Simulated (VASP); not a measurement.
# AlFe3 (Fm-3m) in VASP: a series of runs

Runs on AlFe3. Level: r2SCAN. Tasks: single point.

Everything below comes from runs of VASP 6.6.1. Logs are shortened: lines on timing, memory, paths and dates and some standing lists are left out, and cuts for length are marked.

### 1 The cell of the first run

Symmetry: Fm-3m, No. 225, cubic system. The conventional cell has a = 5.969 Å, b = 5.969 Å, c = 5.969 Å, α = 90.00°, β = 90.00°, γ = 90.00°. Al (site symmetry m-3m) has 14 Fe at 2.58 to 2.98 Å within 3.4 Å. Fe (site symmetry m-3m) has 8 Fe at 2.58 Å and 6 Al at 2.98 Å within 3.4 Å. Fe (site symmetry -43m) has 4 Al at 2.58 Å and 10 Fe at 2.58 to 2.98 Å within 3.4 Å.

### 2 Single point, r2SCAN, collinear spin (13.29 Å³/atom)

Contents of POSCAR:

```
AlFe3
1.0
    0.0000000000      2.9843806369      2.9843806369
    2.9843806369      0.0000000000      2.9843806369
    2.9843806369      2.9843806369      0.0000000000
Al Fe
1 3
Direct
    0.0000000000      0.0000000000      0.0000000000
    0.5000000000      0.5000000000      0.5000000000
    0.2500000000      0.2500000000      0.2500000000
    0.7500000000      0.7500000000      0.7500000000
```

Contents of INCAR.step1:

```
SYSTEM = AlFe3
ALGO = Normal
EDIFF = 1E-4
ENCUT = 520
GGA = PE
ISMEAR = 0
ISPIN = 2
LASPH = .True.
LCHARG = .False.
LMAXMIX = 4
LREAL = .False.
LWAVE = .True.
MAGMOM = -0.13 2.9 2.89 2.89
NBANDS = 26
NELM = 150
PREC = Accurate
SIGMA = 0.1
```

Contents of INCAR.step2:

```
SYSTEM = AlFe3
ALGO = Normal
EDIFF = 1E-6
ENCUT = 520
ISIF = 2
ISMEAR = 0
ISPIN = 2
ISTART = 1
LASPH = .True.
LCHARG = .True.
LELF = .True.
LMAXMIX = 4
LMIXTAU = .True.
LORBIT = 11
LREAL = .False.
LVHAR = .True.
LWAVE = .False.
MAGMOM = -0.13 2.9 2.89 2.89
METAGGA = R2SCAN
NBANDS = 26
NELM = 150
PREC = Accurate
SIGMA = 0.1
```

Contents of KPOINTS:

```
k-points
0
Gamma
  12 12 12
  0 0 0
```

Potentials or basis: VASP PAW PBE potentials, release 64 (Al, Fe).

Run with:

```
$ cat potpaw_PBE.64/Al/POTCAR potpaw_PBE.64/Fe/POTCAR > POTCAR
$ cp INCAR.step1 INCAR
$ mpirun -np 1 vasp_std > vasp.out
$ cp INCAR.step2 INCAR
$ mpirun -np 1 vasp_std > vasp.out
```

OUTCAR:

```text
SYSTEM = AlFe3
   EDIFF = 1E-6
   ENCUT = 520
   ISIF = 2
   ISMEAR = 0
   ISPIN = 2
   ISTART = 1
   LASPH = .True.
   LORBIT = 11
   LREAL = .False.
   METAGGA = R2SCAN
   NELM = 150
   PREC = Accurate

 ion  position               nearest neighbor table
   1  0.000  0.000  0.000-   3 2.58   4 2.58   4 2.58   4 2.58   4 2.58   3 2.58   3 2.58   3 2.58
                             2 2.98   2 2.98   2 2.98   2 2.98   2 2.98   2 2.98
   2  0.500  0.500  0.500-   3 2.58   4 2.58   3 2.58   3 2.58   3 2.58   4 2.58   4 2.58   4 2.58
                             1 2.98   1 2.98   1 2.98   1 2.98   1 2.98   1 2.98
   3  0.250  0.250  0.250-   1 2.58   2 2.58   1 2.58   1 2.58   1 2.58   2 2.58   2 2.58   2 2.58
                             4 2.98   4 2.98   4 2.98   4 2.98   4 2.98   4 2.98
   4  0.750  0.750  0.750-   1 2.58   2 2.58   2 2.58   2 2.58   2 2.58   1 2.58   1 2.58   1 2.58
                             3 2.98   3 2.98   3 2.98   3 2.98   3 2.98   3 2.98

  LATTYP: Found a face centered cubic cell.
 ALAT       =     5.9687612738

  Lattice vectors:

 A1 = (   0.0000000000,   2.9843806369,   2.9843806369)
 A2 = (   2.9843806369,   0.0000000000,   2.9843806369)
 A3 = (   2.9843806369,   2.9843806369,   0.0000000000)

Analysis of symmetry for initial positions (statically):
=====================================================================
 Subroutine PRICEL returns:
 Original cell was already a primitive cell.

 Routine SETGRP: Setting up the symmetry group for a
 face centered cubic supercell.

 Subroutine GETGRP returns: Found 48 space group operations
 (whereof 48 operations were pure point group operations)
 out of a pool of 48 trial point group operations.

The static configuration has the point symmetry O_h .

Analysis of symmetry for dynamics (positions and initial velocities):
=====================================================================
 Subroutine PRICEL returns:
 Original cell was already a primitive cell.

 Routine SETGRP: Setting up the symmetry group for a
 face centered cubic supercell.

 Subroutine GETGRP returns: Found 48 space group operations
 (whereof 48 operations were pure point group operations)
 out of a pool of 48 trial point group operations.

The dynamic configuration has the point symmetry O_h .

Analysis of structural, dynamic, and magnetic symmetry:
=====================================================================
 Subroutine PRICEL returns:
 Original cell was already a primitive cell.

 Routine SETGRP: Setting up the symmetry group for a
 face centered cubic supercell.

 Subroutine GETGRP returns: Found 48 space group operations
 (whereof 48 operations were pure point group operations)
 out of a pool of 48 trial point group operations.

The overall configuration has the point symmetry O_h .

 Subroutine INISYM returns: Found 48 space group operations
 (whereof 48 operations are pure point group operations),
 and found     1 'primitive' translations

----------------------------------------------------------------------------------------

                                     Primitive cell

  volume of cell :      53.1609

  direct lattice vectors                    reciprocal lattice vectors
     0.000000000  2.984380637  2.984380637    -0.167538951  0.167538951  0.167538951
     2.984380637  0.000000000  2.984380637     0.167538951 -0.167538951  0.167538951
     2.984380637  2.984380637  0.000000000     0.167538951  0.167538951 -0.167538951

  length of vectors
     4.220551572  4.220551572  4.220551572     0.290185975  0.290185975  0.290185975

  position of ions in fractional coordinates (direct lattice)
     0.000000000  0.000000000  0.000000000
     0.500000000  0.500000000  0.500000000
     0.250000000  0.250000000  0.250000000
     0.750000000  0.750000000  0.750000000

  ion indices of the primitive-cell ions
   primitive index   ion index
                 1           1
                 2           2
                 3           3
                 4           4

[... 19 lines left out ...]
     0.000000000  0.000000000  0.000000000

 Subroutine IBZKPT returns following result:
 ===========================================

 Found     72 irreducible k-points:

 Following reciprocal coordinates:
            Coordinates               Weight
  0.000000  0.000000  0.000000      1.000000
  0.083333  0.000000  0.000000      8.000000
  0.166667  0.000000  0.000000      8.000000
  0.250000  0.000000  0.000000      8.000000
  0.333333  0.000000  0.000000      8.000000
  0.416667  0.000000  0.000000      8.000000
[... 16 lines left out ...]
  0.500000  0.166667  0.000000     24.000000
 -0.416667  0.166667  0.000000     24.000000
 [... further k-points ...]
   k-points           NKPTS =     72   k-points in BZ     NKDIM =     72   number of bands    NBANDS=     26
   number of dos      NEDOS =    301   number of ions     NIONS =      4
   total plane-waves  NPLWV =  32768
   dimension x,y,z NGX =    32 NGY =   32 NGZ =   32
   dimension x,y,z NGXF=    64 NGYF=   64 NGZF=   64
   ions per type =               1   3
   NGX,Y,Z   is equivalent  to a cutoff of  12.60, 12.60, 12.60 a.u.
   NGXF,Y,Z  is equivalent  to a cutoff of  25.21, 25.21, 25.21 a.u.
 SYSTEM =  AlFe3
   PREC   = accura    normal or accurate (medium, high low for compatibility)
   ISTART =      1    job   : 0-new  1-cont  2-samecut
   ICHARG =      0    charge: 1-file 2-atom 10-const
   ISPIN  =      2    spin polarized calculation?
   LNONCOLLINEAR =      F non collinear calculations
   LSORBIT =      F    spin-orbit coupling
   LASPH  =      T    aspherical Exc in radial PAW
   ENCUT  =  520.0 eV  38.22 Ry    6.18 a.u.   7.85  7.85  7.85*2*pi/ulx,y,z
   NELM   =    150;   NELMIN=  2; NELMDL=  0     # of ELM steps
   EDIFF  = 0.1E-05   stopping-criterion for ELM
   LREAL  =      F    real-space projection
   EDIFFG = 0.1E-04   stopping-criterion for IOM
   NSW    =      0    number of steps for IOM
   IBRION =     -1    ionic relax: 0-MD 1-quasi-New 2-CG
   NFREE  =      0    steps in history (QN), initial steepest desc. (CG)
   ISIF   =      2    stress and relaxation
   ISYM   =      2    0-nonsym 1-usesym 2-fastsym
   POTIM  = 0.5000    time-step for ionic-motion
   TEBEG  =    0.0;   TEEND  =   0.0 temperature during run
   PSTRESS=    0.0 pullay stress
   NELECT =      27.0000    total number of electrons
   NUPDOWN=      -1.0000    fix difference up-down
   EMIN   =  10.00;   EMAX   =-10.00  energy-range for DOS
   EFERMI =   0.00;   METHOD = LEGACY
   ISMEAR =     0;   SIGMA  =   0.10  broadening in eV -4-tet -1-fermi 0-gaus
   EFERMI_NEDOS =   21; number of points for ismear=-14 and -15
   IALGO  =     38    algorithm
   IMIX   =      4    mixing-type and parameters
     AMIX     =   0.40;   BMIX     =  1.00
     AMIX_MAG =   1.60;   BMIX_MAG =  1.00
  volume/ion in A,a.u.               =      13.29        89.69
  Fermi-wavevector in a.u.,A,eV,Ry     =   1.306166  2.468297 23.212504  1.706071
  Thomas-Fermi vector in A             =   2.436987
   LORBIT       =     11    0 simple, 1 ext, 2 COOP (PROOUT), +10 PAW based schemes
   METAGGA = R2SCAN    functional components
   LHFCALC =     F    Hartree Fock is set to
   AEXX    =    0.0000 exact exchange contribution
   IVDW    =     0    specifies the selected vdW correction
   LEPSILON=     F    determine dielectric tensor
   LRPA    =     F    only Hartree local field effects (RPA)
 spin polarized calculation
 Gauss-broadening in eV      SIGMA  =   0.10
  energy-cutoff  :      520.00
  volume of cell :       53.16
 maximum number of plane-waves:      1459
   NGX = 15   NGY = 15   NGZ = 15

 number of electron      26.9999976 magnetization       7.9068315

 Free energy of the ion-electron system (eV)
  ---------------------------------------------------
  ext. energy  EPLUGINS =         0.00000000
  ---------------------------------------------------
  free energy    TOTEN  =       -50.23586039 eV

  energy without entropy =      -50.21243063  energy(sigma->0) =      -50.22414551

 E-fermi :   6.1165     XC(G=0): -12.8929

 val. band max:        6.1158937389   @ k =  -0.3333   0.2500   0.0833
 cond. band min:       6.1194095905   @ k =  -0.3333   0.3333   0.0000
 fundamental gap:      0.0035158515
 Fermi energy:         6.1165427659

 spin component 1

 k-point     1 :       0.0000    0.0000    0.0000
  band No.  band energies     occupation
      1      -3.5290      1.00000
      2       1.3187      1.00000
      3       1.3187      1.00000
      4       1.6038      1.00000
      5       1.6039      1.00000
      6       1.6039      1.00000
[... 661 lines left out ...]
     24      15.7630      0.00000
     25      16.0284      0.00000

 [... further k-points ...]

 spin component 2

 k-point     1 :       0.0000    0.0000    0.0000
  band No.  band energies     occupation
      1      -3.9640      1.00000
      2       3.7014      1.00000
      3       3.7015      1.00000
      4       3.7015      1.00000
      5       4.1215      1.00000
      6       4.1215      1.00000
[... 661 lines left out ...]
     24      16.5302      0.00000
     25      16.7120      0.00000

 [... further k-points ...]

 [bands above 25 left out]

------------------------ aborting loop because EDIFF is reached ----------------------------------------

  FORCE on cell =-STRESS in cart. coord.  units (eV):
  Direction    XX          YY          ZZ          XY          YZ          ZX
  --------------------------------------------------------------------------------------
  -------------------------------------------------------------------------------------
  Total       -3.9557283     -3.9557283     -3.9557283      0.0000000      0.0000000      0.0000000
  in kB     -119.2187048   -119.2187048   -119.2187048      0.0000000      0.0000000      0.0000000
  external PRESSURE =    -119.2187048 kB  Pullay stress =       0.0000000 kB

 VOLUME and BASIS-vectors are now :
 -----------------------------------------------------------------------------
  energy-cutoff  :      520.00
  volume of cell :       53.16
      direct lattice vectors                 reciprocal lattice vectors
     0.000000000  2.984380637  2.984380637    -0.167538951  0.167538951  0.167538951
     2.984380637  0.000000000  2.984380637     0.167538951 -0.167538951  0.167538951
     2.984380637  2.984380637  0.000000000     0.167538951  0.167538951 -0.167538951

 POSITION                                       TOTAL-FORCE (eV/Angst)
 -----------------------------------------------------------------------------------
      0.00000      0.00000      0.00000        -0.000000      0.000000     -0.000000
      2.98438      2.98438      2.98438         0.000000      0.000000     -0.000000
      1.49219      1.49219      1.49219         0.000000      0.000000      0.000000
      4.47657      4.47657      4.47657        -0.000000     -0.000000     -0.000000
 -----------------------------------------------------------------------------------
    total drift:                               -0.000000     -0.000000      0.000000

  FREE ENERGIE OF THE ION-ELECTRON SYSTEM (eV)
  ---------------------------------------------------
  free  energy   TOTEN  =       -50.2358603931 eV

  energy  without entropy=      -50.2124306314  energy(sigma->0) =      -50.22414551

 total charge

# of ion       s       p       d       tot
------------------------------------------
    1        0.396   0.412   0.000   0.808
    2        0.432   0.469   6.154   7.055
    3        0.427   0.491   6.130   7.048
    4        0.427   0.491   6.130   7.048
--------------------------------------------------
tot          1.682   1.863  18.414  21.959

 magnetization (x)

# of ion       s       p       d       tot
------------------------------------------
    1       -0.016  -0.059   0.000  -0.075
    2       -0.007  -0.052   2.782   2.722
    3        0.017  -0.042   2.824   2.798
    4        0.017  -0.042   2.824   2.798
--------------------------------------------------
tot          0.012  -0.196   8.429   8.244
```

Wall time 15 min (1 thread of Intel Xeon 8259CL, shared host); peak memory 0.32 GiB.

Results:

| Item | Value |
| --- | --- |
| Free energy | -50.2359 eV |
| Pressure | -11.9 GPa |
| Net moment | 7.91 μB per cell |
| Site moments | Al -0.07; Fe +2.72, +2.80 (each value once) μB |
| Valence electrons inside the program's atomic spheres | Al 0.81; Fe 7.05 |

Levels at points of the mesh, in eV from the Fermi level:
Spin up:
```
           k point  band 14  band 15  band 16  band 17  band 18  band 19  band 20  band 21
(0.00, 0.00, 0.00)    -2.30    -2.29    -2.29     4.78     4.78     4.78     4.79     4.79
(0.50, 0.00, 0.00)    -2.37    -1.94    -1.94    -1.49     3.69     3.69     3.70     3.70
(0.50, 0.50, 0.00)    -2.09    -1.75    -1.75    -1.52    -1.34    -1.34     3.38     3.40
```
Spin down:
| k point | band 5 | band 6 | band 7 | band 8 | band 9 | band 10 | band 11 | band 12 | band 13 | band 14 |
| --- | --- | --- | --- | --- | --- | --- | --- | --- | --- | --- |
| (0.00, 0.00, 0.00) | -2.00 | -2.00 | -1.09 | -1.09 | -1.09 | 1.13 | 1.13 | 1.13 | 1.88 | 1.88 |
| (0.50, 0.00, 0.00) | -1.21 | -1.08 | -1.08 | -1.07 | -1.07 | -0.14 | 0.19 | 0.19 | 1.59 | 1.59 |
| (0.50, 0.50, 0.00) | -1.85 | -1.85 | -0.89 | -0.89 | -0.65 | 0.14 | 0.14 | 1.12 | 1.15 | 1.42 |

Caveat: the cell stands under tension; the PAW data sets were made with another functional, which shifts forces and pressure a little.

(Continued in part 2 of 2.)
